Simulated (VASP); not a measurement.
# Te2Mo in VASP: notebook

Te2Mo is run at these levels: PBE+D3(BJ); tasks: single point.

All numbers are computed with VASP 6.6.1; they aren't measurements. Logs are shortened: lines on timing, memory, paths and dates and some standing lists are left out, and cuts for length are marked.

## 1. The cell of the first run

The cell holds a slab with vacuum, 3 atoms: a = 3.376 Å, b = 3.376 Å, c = 32.000 Å, α = 90.00°, β = 90.00°, γ = 120.00°.

## 2. Single point, PBE+D3(BJ)

Contents of INCAR:

```
SYSTEM = Te2Mo
PREC = Accurate
ENCUT = 400
EDIFF = 1E-6
ISMEAR = 0
SIGMA = 0.1
LREAL = .False.
LASPH = .True.
NELM = 120
ALGO = Normal
ISIF = 2
LWAVE = .False.
LCHARG = .False.
LDIPOL = .True.
IDIPOL = 3
DIPOL = 0.5 0.5 0.500
GGA = PE
IVDW = 12
NBANDS = 20
GGA_COMPAT = .False.
NELMDL = -8
```

Contents of KPOINTS:

```
regular mesh
0
Gamma
  15 15 1
  0 0 0
```

Contents of POSCAR:

```
Te2Mo
1.0
    3.3760000000      0.0000000000      0.0000000000
   -1.6880000000      2.9237017632      0.0000000000
    0.0000000000      0.0000000000     32.0000000000
Mo Te
1 2
Direct
    0.0000000000      0.0000000000      0.5000000000
    0.3333333333      0.6666666667      0.5540937500
    0.6666666667      0.3333333333      0.4459062500
```

Potentials or basis: VASP PAW PBE potentials, release 64 (Mo_sv, Te).

Launch:

```bash
cat potpaw_PBE.64/Mo_sv/POTCAR potpaw_PBE.64/Te/POTCAR > POTCAR
mpirun -np 1 vasp_std > vasp.out
```

OUTCAR:

```text
SYSTEM = Te2Mo
   PREC = Accurate
   ENCUT = 400
   EDIFF = 1E-6
   ISMEAR = 0
   LREAL = .False.
   LASPH = .True.
   NELM = 120
   ISIF = 2
   GGA = PE
   IVDW = 12
   NELMDL = -8
 IVDW          = 12

 ion  position               nearest neighbor table
   1  0.000  0.000  0.500-   2 2.61   3 2.61   3 2.61   2 2.61   3 2.61   2 2.61
   2  0.333  0.667  0.554-   1 2.61   1 2.61   1 2.61
   3  0.667  0.333  0.446-   1 2.61   1 2.61   1 2.61

  LATTYP: Found a hexagonal cell.
 ALAT       =     3.3760000000
 C/A-ratio  =     9.4786729858

  Lattice vectors:

 A1 = (   3.3760000000,   0.0000000000,   0.0000000000)
 A2 = (  -1.6880000000,   2.9237017632,   0.0000000000)
 A3 = (   0.0000000000,   0.0000000000,  32.0000000000)

Analysis of symmetry for initial positions (statically):
=====================================================================
 Subroutine PRICEL returns:
 Original cell was already a primitive cell.

 Routine SETGRP: Setting up the symmetry group for a
 hexagonal supercell.

 Subroutine GETGRP returns: Found 12 space group operations
 (whereof 12 operations were pure point group operations)
 out of a pool of 24 trial point group operations.

The static configuration has the point symmetry D_3d.

Analysis of symmetry for dynamics (positions and initial velocities):
=====================================================================
 Subroutine PRICEL returns:
 Original cell was already a primitive cell.

 Routine SETGRP: Setting up the symmetry group for a
 hexagonal supercell.

 Subroutine GETGRP returns: Found 12 space group operations
 (whereof 12 operations were pure point group operations)
 out of a pool of 24 trial point group operations.

The dynamic configuration has the point symmetry D_3d.

 Subroutine INISYM returns: Found 12 space group operations
 (whereof 12 operations are pure point group operations),
 and found     1 'primitive' translations

----------------------------------------------------------------------------------------

                                     Primitive cell

  volume of cell :     315.8533

  direct lattice vectors                    reciprocal lattice vectors
     3.376000000  0.000000000  0.000000000     0.296208531  0.171016075  0.000000000
    -1.688000000  2.923701763  0.000000000     0.000000000  0.342032150  0.000000000
     0.000000000  0.000000000 32.000000000     0.000000000  0.000000000  0.031250000

  length of vectors
     3.376000000  3.376000000 32.000000000     0.342032150  0.342032150  0.031250000

  position of ions in fractional coordinates (direct lattice)
     0.000000000  0.000000000  0.500000000
     0.333333333  0.666666667  0.554093750
     0.666666667  0.333333333  0.445906250

  ion indices of the primitive-cell ions
   primitive index   ion index
                 1           1
                 2           2
                 3           3

----------------------------------------------------------------------------------------

 KPOINTS: regular mesh

Automatic generation of k-mesh.
 Grid dimensions read from file:
 generate k-points for:   15   15    1

 Generating k-lattice:

  Cartesian coordinates                     Fractional coordinates (reciprocal lattice)
     0.019747235  0.011401072  0.000000000     0.066666667  0.000000000  0.000000000
     0.000000000  0.022802143  0.000000000     0.000000000  0.066666667  0.000000000
     0.000000000  0.000000000  0.031250000     0.000000000  0.000000000  1.000000000

  Length of vectors
     0.022802143  0.022802143  0.031250000

  Shift w.r.t. Gamma in fractional coordinates (k-lattice)
     0.000000000  0.000000000  0.000000000

 Subroutine IBZKPT returns following result:
 ===========================================

 Found     27 irreducible k-points:

 Following reciprocal coordinates:
            Coordinates               Weight
  0.000000  0.000000  0.000000      1.000000
  0.066667  0.000000  0.000000      6.000000
  0.133333  0.000000  0.000000      6.000000
  0.200000  0.000000  0.000000      6.000000
  0.266667  0.000000  0.000000      6.000000
  0.333333  0.000000  0.000000      6.000000
[... 16 lines left out ...]
  0.333333  0.200000  0.000000     12.000000
  0.400000  0.200000  0.000000      6.000000
 [... further k-points ...]
   k-points           NKPTS =     27   k-points in BZ     NKDIM =     27   number of bands    NBANDS=     20
   number of dos      NEDOS =    301   number of ions     NIONS =      3
   total plane-waves  NPLWV = 120960
   dimension x,y,z NGX =    24 NGY =   24 NGZ =  210
   dimension x,y,z NGXF=    48 NGYF=   48 NGZF=  420
   ions per type =               1   2
   NGX,Y,Z   is equivalent  to a cutoff of  11.82, 11.82, 10.91 a.u.
   NGXF,Y,Z  is equivalent  to a cutoff of  23.64, 23.64, 21.82 a.u.
 SYSTEM =  Te2Mo
   PREC   = accura    normal or accurate (medium, high low for compatibility)
   ISTART =      0    job   : 0-new  1-cont  2-samecut
   ICHARG =      2    charge: 1-file 2-atom 10-const
   ISPIN  =      1    spin polarized calculation?
   LNONCOLLINEAR =      F non collinear calculations
   LSORBIT =      F    spin-orbit coupling
   LASPH  =      T    aspherical Exc in radial PAW
   ENCUT  =  400.0 eV  29.40 Ry    5.42 a.u.   5.51  5.51 52.18*2*pi/ulx,y,z
   NELM   =    120;   NELMIN=  2; NELMDL= -8     # of ELM steps
   EDIFF  = 0.1E-05   stopping-criterion for ELM
   LREAL  =      F    real-space projection
   EDIFFG = 0.1E-04   stopping-criterion for IOM
   NSW    =      0    number of steps for IOM
   IBRION =     -1    ionic relax: 0-MD 1-quasi-New 2-CG
   NFREE  =      0    steps in history (QN), initial steepest desc. (CG)
   ISIF   =      2    stress and relaxation
   ISYM   =      2    0-nonsym 1-usesym 2-fastsym
   POTIM  = 0.5000    time-step for ionic-motion
   TEBEG  =    0.0;   TEEND  =   0.0 temperature during run
   PSTRESS=    0.0 pullay stress
   NELECT =      26.0000    total number of electrons
   NUPDOWN=      -1.0000    fix difference up-down
   EMIN   =  10.00;   EMAX   =-10.00  energy-range for DOS
   EFERMI =   0.00;   METHOD = LEGACY
   ISMEAR =     0;   SIGMA  =   0.10  broadening in eV -4-tet -1-fermi 0-gaus
   EFERMI_NEDOS =   21; number of points for ismear=-14 and -15
   IALGO  =     38    algorithm
   IMIX   =      4    mixing-type and parameters
     AMIX     =   0.40;   BMIX     =  1.00
     AMIX_MAG =   1.60;   BMIX_MAG =  1.00
  volume/ion in A,a.u.               =     105.28       710.49
  Fermi-wavevector in a.u.,A,eV,Ry     =   0.712149  1.345766  6.900276  0.507156
  Thomas-Fermi vector in A             =   1.799448
   LORBIT       =      0    0 simple, 1 ext, 2 COOP (PROOUT), +10 PAW based schemes
   GGA     = PE    functional components
   LHFCALC =     F    Hartree Fock is set to
   AEXX    =    0.0000 exact exchange contribution
   IVDW    =    12    specifies the selected vdW correction
   LEPSILON=     F    determine dielectric tensor
   LRPA    =     F    only Hartree local field effects (RPA)
 non-spin polarized calculation
 Gauss-broadening in eV      SIGMA  =   0.10
  energy-cutoff  :      400.00
  volume of cell :      315.85
 maximum number of plane-waves:      5865
 NGX is ok and might be reduce to    24
   NGX = 11   NGY = 11   NGZ =105

 dipolmoment           0.000000      0.000000      0.000000 electrons x Angstroem

 number of electron      25.9999997 magnetization

 dipolmoment           0.000000      0.000000     -0.000000 electrons x Angstroem

 Free energy of the ion-electron system (eV)
  ---------------------------------------------------
  ext. energy  EPLUGINS =         0.00000000
  ---------------------------------------------------
  free energy    TOTEN  =       -16.91996677 eV

  energy without entropy =      -16.91571740  energy(sigma->0) =      -16.91784209

 E-fermi :  -1.0855     XC(G=0):  -2.7195

 val. band max:       -1.1371762102   @ k =   0.2667   0.2667   0.0000
 cond. band min:      -1.0623779086   @ k =   0.2667   0.2667   0.0000
 fundamental gap:      0.0747983016
 Fermi energy:        -1.0855239847

 k-point     1 :       0.0000    0.0000    0.0000
  band No.  band energies     occupation
      1     -62.3859      2.00000
      2     -36.6231      2.00000
      3     -36.4853      2.00000
      4     -36.4853      2.00000
      5     -15.2639      2.00000
      6     -14.1261      2.00000
[... 12 lines left out ...]
     19       3.3155      0.00000
     20       3.3155      0.00000

 k-point     2 :       0.0667    0.0000    0.0000
  band No.  band energies     occupation
      1     -62.3851      2.00000
      2     -36.6206      2.00000
      3     -36.4948      2.00000
      4     -36.4873      2.00000
      5     -15.1862      2.00000
      6     -14.0811      2.00000
[... 12 lines left out ...]
     19       3.1472      0.00000
     20       3.2012      0.00000

 k-point     3 :       0.1333    0.0000    0.0000
  band No.  band energies     occupation
      1     -62.3828      2.00000
      2     -36.6140      2.00000
      3     -36.5220      2.00000
      4     -36.4935      2.00000
      5     -14.9568      2.00000
      6     -13.9485      2.00000
[... 12 lines left out ...]
     19       2.9051      0.00000
     20       3.4348      0.00000

 k-point     4 :       0.2000    0.0000    0.0000
  band No.  band energies     occupation
      1     -62.3793      2.00000
      2     -36.6043      2.00000
      3     -36.5616      2.00000
      4     -36.5025      2.00000
      5     -14.5883      2.00000
      6     -13.7366      2.00000
[... 429 lines left out ...]
 k-point    23 :       0.3333    0.2000    0.0000
  band No.  band energies     occupation
      1     -62.3660      2.00000
      2     -36.6735      2.00000
      3     -36.5786      2.00000
      4     -36.5653      2.00000
      5     -12.6811      2.00000
      6     -12.4072      2.00000
[... 12 lines left out ...]
     19       4.6302      0.00000
     20       5.5010      0.00000

 k-point    24 :       0.4000    0.2000    0.0000
  band No.  band energies     occupation
      1     -62.3654      2.00000
      2     -36.6778      2.00000
      3     -36.5833      2.00000
      4     -36.5637      2.00000
      5     -12.6018      2.00000
      6     -12.2296      2.00000
[... 12 lines left out ...]
     19       4.2152      0.00000
     20       5.7408      0.00000

 [... further k-points ...]

------------------------ aborting loop because EDIFF is reached ----------------------------------------

 vacuum level on the upper side and lower side of the slab       (xc-potential included)        -0.009        -0.009

 Edisp (eV)   -1.32209

 E8    (eV) :    -0.6440

  FORCE on cell =-STRESS in cart. coord.  units (eV):
  Direction    XX          YY          ZZ          XY          YZ          ZX
  --------------------------------------------------------------------------------------
  -------------------------------------------------------------------------------------
  Total       5.54547     5.54547     9.28788     0.00000     0.00000    -0.00000
  in kB      28.12958    28.12958    47.11308     0.00000     0.00000    -0.00000
  external pressure =       34.46 kB  Pullay stress =        0.00 kB

 VOLUME and BASIS-vectors are now :
 -----------------------------------------------------------------------------
  energy-cutoff  :      400.00
  volume of cell :      315.85
      direct lattice vectors                 reciprocal lattice vectors
     3.376000000  0.000000000  0.000000000     0.296208531  0.171016075  0.000000000
    -1.688000000  2.923701763  0.000000000     0.000000000  0.342032150  0.000000000
     0.000000000  0.000000000 32.000000000     0.000000000  0.000000000  0.031250000

 POSITION                                       TOTAL-FORCE (eV/Angst)
 -----------------------------------------------------------------------------------
      0.00000      0.00000     16.00000         0.000000      0.000000      0.000000
     -0.00000      1.94913     17.73100         0.000000      0.000000      2.716988
      1.68800      0.97457     14.26900        -0.000000      0.000000     -2.716988
 -----------------------------------------------------------------------------------
    total drift:                                0.000000      0.000000      0.000000

  FREE ENERGIE OF THE ION-ELECTRON SYSTEM (eV)
  ---------------------------------------------------
  free  energy   TOTEN  =       -18.2420615437 eV

  energy  without entropy=      -18.2378121722  energy(sigma->0) =      -18.23993686

 vacuum level on the upper side and lower side of the slab         3.058         3.058
```

Run time: 4.6 min. Hardware: 1 thread of Intel Xeon (Emerald Rapids), shared host; peak memory 0.41 GiB.

Results:

| Quantity | Value |
| --- | --- |
| Free energy | -18.2421 eV |
| Largest force | 2.717 eV/Å |
| Band gap on the k mesh | zero (bands 13 and 14 overlap by 0.13 eV) |
| Dispersion energy per atom | -0.441 eV |

Forces on the atoms (eV/Å):
```
Mo   0.000  0.000  0.000
Te   0.000  0.000  2.717
Te   0.000  0.000 -2.717
```

Caveat: spin-orbit coupling is left out, which moves the levels of the heavy elements.

(Continued in part 2 of 2.)

The gap in the log of VASP goes by the Fermi energy; the results here count the filled bands.